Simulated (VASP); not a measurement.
## Ga2SnSe: single point with PBE

Crystal: Ga2SnSe.

```
Ga Sn Se
1.0
     2.27432  -10.40374    0.00000
     2.27432   10.40374    0.00000
     0.00000    0.00000    4.53720
Ga Sn Se
4 2 2
Direct
  0.75040 0.24960 0.25000
  0.24960 0.75040 0.75000
  0.54328 0.45672 0.75000
  0.45672 0.54328 0.25000
  0.05474 0.94526 0.25000
  0.94526 0.05474 0.75000
  0.68710 0.31290 0.75000
  0.31290 0.68710 0.25000
```

The cell was generated, and may not be a known phase.

- Program: VASP 6.6.1
- Task: single point
- Functional: PBE
- Potentials or basis: VASP PAW PBE potentials, release 64 (Ga_d, Sn_d, Se)
- Cutoff: 500 eV
- k mesh: 3 × 3 × 3
- Occupations: gaussian, width 0.15 eV
- Spin: no spin polarisation

| Quantity | Value |
| --- | --- |
| Pressure | 0.3 GPa |
| Largest force | 0.044 eV/Å |
| Band gap on the k mesh | zero (bands 46 and 47 overlap by 0.36 eV) |

Forces in eV/Å, atoms in the order of the input:
```
Ga   0.000  0.011  0.000
Ga   0.000 -0.011  0.000
Ga   0.000  0.044  0.000
Ga   0.000 -0.044  0.000
Sn   0.000  0.015  0.000
Sn   0.000 -0.015  0.000
Se   0.000  0.038  0.000
Se   0.000 -0.038  0.000
```

Stress tensor (GPa, compression positive):
```
0.41 0.00 0.00
0.00 0.63 0.00
0.00 0.00 0.01
```

Levels at points of the mesh, in eV from the Fermi level:
```
           k point  band 44  band 45  band 46  band 47  band 48  band 49
(0.00, 0.00, 0.00)    -2.07    -2.06    -1.98    -0.01     0.94     1.32
```

Run time: 3.4 min on 1 thread of Intel Xeon 8481C, on a shared host, peak memory 0.55 GiB.

Caveat: the k points lie up to 0.47 Å⁻¹ apart; spin-orbit coupling is left out, which moves the levels of the heavy elements.
